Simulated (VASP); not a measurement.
# Ca (P6/mmm) in VASP: single point with LDA

Aim: the single point of Ca with LDA.

Program: VASP 6.6.1. These are calculated values, not measurements. Logs are shortened: lines on timing, memory, paths and dates and some standing lists are left out, and cuts for length are marked.

## Step 1: The cell of the first run

The structure is hexagonal, space group P6/mmm (No. 191). The conventional cell has a = 4.903 Å, b = 4.903 Å, c = 3.906 Å, α = 90.00°, β = 90.00°, γ = 120.00°. Ca (site symmetry 6/mmm) has 8 Ca at 3.91 to 4.90 Å within 5.1 Å.

This isn't the form of Ca at room conditions, which is fcc.

## Step 2: Single point, LDA

The input, INCAR:

```
SYSTEM = Ca
  PREC = Accurate
  ENCUT = 500
  EDIFF = 1E-6
  ISMEAR = 1
  SIGMA = 0.15
  LREAL = .False.
  LASPH = .True.
  NELM = 120
  ALGO = Normal
  ISIF = 2
  LWAVE = .False.
  LCHARG = .False.
  GGA = CA
  NBANDS = 17
  GGA_COMPAT = .False.
```

The input, KPOINTS:

```
regular mesh
0
Gamma
  6 6 3
  0 0 0
```

The input, POSCAR:

```
Ca
1.0
    4.9033500000      0.0000000000      0.0000000000
   -2.4516750000      4.2464260000      0.0000000000
    0.0000000000      0.0000000000      7.8114260000
Ca
2
Direct
    0.0000000000      0.0000000000      0.7500000000
    0.0000000000      0.0000000000      0.2500000000
```

Potentials or basis: VASP PAW LDA potentials, release 64 (Ca_sv).

Started as:

```bash
> cat potpaw_LDA.64/Ca_sv/POTCAR > POTCAR
> mpirun -np 1 vasp_std > vasp.out
```

OUTCAR:

```text
SYSTEM = Ca
   PREC = Accurate
   ENCUT = 500
   EDIFF = 1E-6
   ISMEAR = 1
   LREAL = .False.
   LASPH = .True.
   NELM = 120
   ISIF = 2
   GGA = CA

 ion  position               nearest neighbor table
   1  0.000  0.000  0.750-
   2  0.000  0.000  0.250-

  LATTYP: Found a hexagonal cell.
 ALAT       =     4.9033500000
 C/A-ratio  =     1.5930794253

  Lattice vectors:

 A1 = (   4.9033500000,   0.0000000000,   0.0000000000)
 A2 = (  -2.4516750000,   4.2464260000,   0.0000000000)
 A3 = (   0.0000000000,   0.0000000000,   7.8114260000)

Analysis of symmetry for initial positions (statically):
=====================================================================
 Subroutine PRICEL returns following result:

  LATTYP: Found a hexagonal cell.
 ALAT       =     4.9033500000
 C/A-ratio  =     0.7965397126

  Lattice vectors:

 A1 = (   4.9033500000,   0.0000000000,   0.0000000000)
 A2 = (  -2.4516750000,   4.2464260000,   0.0000000000)
 A3 = (   0.0000000000,   0.0000000000,   3.9057130000)

   2 primitive cells build up your supercell.

 Routine SETGRP: Setting up the symmetry group for a
 hexagonal supercell.

 Subroutine GETGRP returns: Found 24 space group operations
 (whereof 24 operations were pure point group operations)
 out of a pool of 24 trial point group operations.

The static configuration has the point symmetry D_6h.

Analysis of symmetry for dynamics (positions and initial velocities):
=====================================================================
 Subroutine PRICEL returns following result:

  LATTYP: Found a hexagonal cell.
 ALAT       =     4.9033500000
 C/A-ratio  =     0.7965397126

  Lattice vectors:

 A1 = (   4.9033500000,   0.0000000000,   0.0000000000)
 A2 = (  -2.4516750000,   4.2464260000,   0.0000000000)
 A3 = (   0.0000000000,   0.0000000000,   3.9057130000)

   2 primitive cells build up your supercell.

 Routine SETGRP: Setting up the symmetry group for a
 hexagonal supercell.

 Subroutine GETGRP returns: Found 24 space group operations
 (whereof 24 operations were pure point group operations)
 out of a pool of 24 trial point group operations.

The dynamic configuration has the point symmetry D_6h.
[... 77 lines left out ...]
   PREC   = accura    normal or accurate (medium, high low for compatibility)
   ISTART =      0    job   : 0-new  1-cont  2-samecut
   ICHARG =      2    charge: 1-file 2-atom 10-const
   ISPIN  =      1    spin polarized calculation?
   LNONCOLLINEAR =      F non collinear calculations
   LSORBIT =      F    spin-orbit coupling
   LASPH  =      T    aspherical Exc in radial PAW
   ENCUT  =  500.0 eV  36.75 Ry    6.06 a.u.   8.94  8.94 14.24*2*pi/ulx,y,z
   NELM   =    120;   NELMIN=  2; NELMDL= -5     # of ELM steps
   EDIFF  = 0.1E-05   stopping-criterion for ELM
   LREAL  =      F    real-space projection
   EDIFFG = 0.1E-04   stopping-criterion for IOM
   NSW    =      0    number of steps for IOM
   IBRION =     -1    ionic relax: 0-MD 1-quasi-New 2-CG
   NFREE  =      0    steps in history (QN), initial steepest desc. (CG)
   ISIF   =      2    stress and relaxation
   ISYM   =      2    0-nonsym 1-usesym 2-fastsym
   POTIM  = 0.5000    time-step for ionic-motion
   TEBEG  =    0.0;   TEEND  =   0.0 temperature during run
   PSTRESS=    0.0 pullay stress
   NELECT =      20.0000    total number of electrons
   NUPDOWN=      -1.0000    fix difference up-down
   EMIN   =  10.00;   EMAX   =-10.00  energy-range for DOS
   EFERMI =   0.00;   METHOD = LEGACY
   ISMEAR =     1;   SIGMA  =   0.15  broadening in eV -4-tet -1-fermi 0-gaus
   EFERMI_NEDOS =   21; number of points for ismear=-14 and -15
   IALGO  =     38    algorithm
   IMIX   =      4    mixing-type and parameters
     AMIX     =   0.40;   BMIX     =  1.00
     AMIX_MAG =   1.60;   BMIX_MAG =  1.00
  volume/ion in A,a.u.               =      81.32       548.80
  Fermi-wavevector in a.u.,A,eV,Ry     =   0.814084  1.538396  9.017027  0.662733
  Thomas-Fermi vector in A             =   1.923927
   LORBIT       =      0    0 simple, 1 ext, 2 COOP (PROOUT), +10 PAW based schemes
   GGA     = CA    functional components
   LHFCALC =     F    Hartree Fock is set to
   AEXX    =    0.0000 exact exchange contribution
   IVDW    =     0    specifies the selected vdW correction
   LEPSILON=     F    determine dielectric tensor
   LRPA    =     F    only Hartree local field effects (RPA)
 non-spin polarized calculation
 Methfessel and Paxton  Order N= 1 SIGMA  =   0.15
  energy-cutoff  :      500.00
  volume of cell :      162.65
 maximum number of plane-waves:      4140
 NGX is ok and might be reduce to    36
   NGX = 17   NGY = 17   NGZ = 29

 number of electron      19.9999999 magnetization

 Free energy of the ion-electron system (eV)
  ---------------------------------------------------
  ext. energy  EPLUGINS =         0.00000000
  ---------------------------------------------------
  free energy    TOTEN  =        -2.36574940 eV

  energy without entropy =       -2.36090043  energy(sigma->0) =       -2.36413308

 E-fermi :  -0.1714     XC(G=0):  -6.0492

 val. band max:       -0.2015856310   @ k =   0.3333   0.1667   0.0000
 cond. band min:      -0.1216421515   @ k =   0.1667   0.1667   0.0000
 fundamental gap:      0.0799434795
 Fermi energy:        -0.1713670145

 k-point     1 :       0.0000    0.0000    0.0000
  band No.  band energies     occupation
      1     -43.1804      2.00000
      2     -43.1759      2.00000
      3     -24.4202      2.00000
      4     -24.4202      2.00000
      5     -24.4176      2.00000
      6     -24.4141      2.00000
[... 257 lines left out ...]
      4     -24.4233      2.00000
      5     -24.4201      2.00000
      6     -24.4201      2.00000
[... 9 lines left out ...]
     16       1.2085     -0.00000
     17       1.5631     -0.00000

------------------------ aborting loop because EDIFF is reached ----------------------------------------

  FORCE on cell =-STRESS in cart. coord.  units (eV):
  Direction    XX          YY          ZZ          XY          YZ          ZX
  --------------------------------------------------------------------------------------
  -------------------------------------------------------------------------------------
  Total       -3.1800651     -3.1800656     -1.5407583      0.0000000     -0.0000000     -0.0000000
  in kB      -31.3256305    -31.3256355    -15.1774328      0.0000000     -0.0000000     -0.0000000
  external PRESSURE =     -25.9428996 kB  Pullay stress =       0.0000000 kB

 VOLUME and BASIS-vectors are now :
 -----------------------------------------------------------------------------
  energy-cutoff  :      500.00
  volume of cell :      162.65
      direct lattice vectors                 reciprocal lattice vectors
     4.903350000  0.000000000  0.000000000     0.203942203  0.117746076  0.000000000
    -2.451675000  4.246426000  0.000000000     0.000000000  0.235492153  0.000000000
     0.000000000  0.000000000  7.811426000     0.000000000  0.000000000  0.128017599

 POSITION                                       TOTAL-FORCE (eV/Angst)
 -----------------------------------------------------------------------------------
      0.00000      0.00000      5.85857         0.000000      0.000000      0.000000
      0.00000      0.00000      1.95286        -0.000000     -0.000000      0.000000
 -----------------------------------------------------------------------------------
    total drift:                               -0.000000     -0.000000      0.000000

  FREE ENERGIE OF THE ION-ELECTRON SYSTEM (eV)
  ---------------------------------------------------
  free  energy   TOTEN  =        -2.3657494008 eV

  energy  without entropy=       -2.3609004265  energy(sigma->0) =       -2.36413308
```

Run time: 24 s. Hardware: 1 thread of AMD EPYC 7R43 (Zen 3), shared host; peak memory 0.18 GiB.

Results:

```yaml
Free_energy: -2.3657 eV
Pressure: -2.6 GPa
Band_gap_on_the_k_mesh: zero (bands 10 and 11 overlap by 0.25 eV)
```

Levels at points of the mesh, in eV from the Fermi level:
| k point | band 6 | band 7 | band 8 | band 9 | band 10 | band 11 | band 12 | band 13 | band 14 | band 15 |
| --- | --- | --- | --- | --- | --- | --- | --- | --- | --- | --- |
| (0.00, 0.00, 0.00) | -24.24 | -24.24 | -24.18 | -2.94 | -0.79 | -0.16 | 0.48 | 1.23 | 1.23 | 1.29 |
| (0.50, 0.00, 0.00) | -24.25 | -24.24 | -24.18 | -1.37 | -0.34 | 0.20 | 0.52 | 0.63 | 1.10 | 1.39 |

The gap in the log of VASP goes by the Fermi energy; the results here count the filled bands.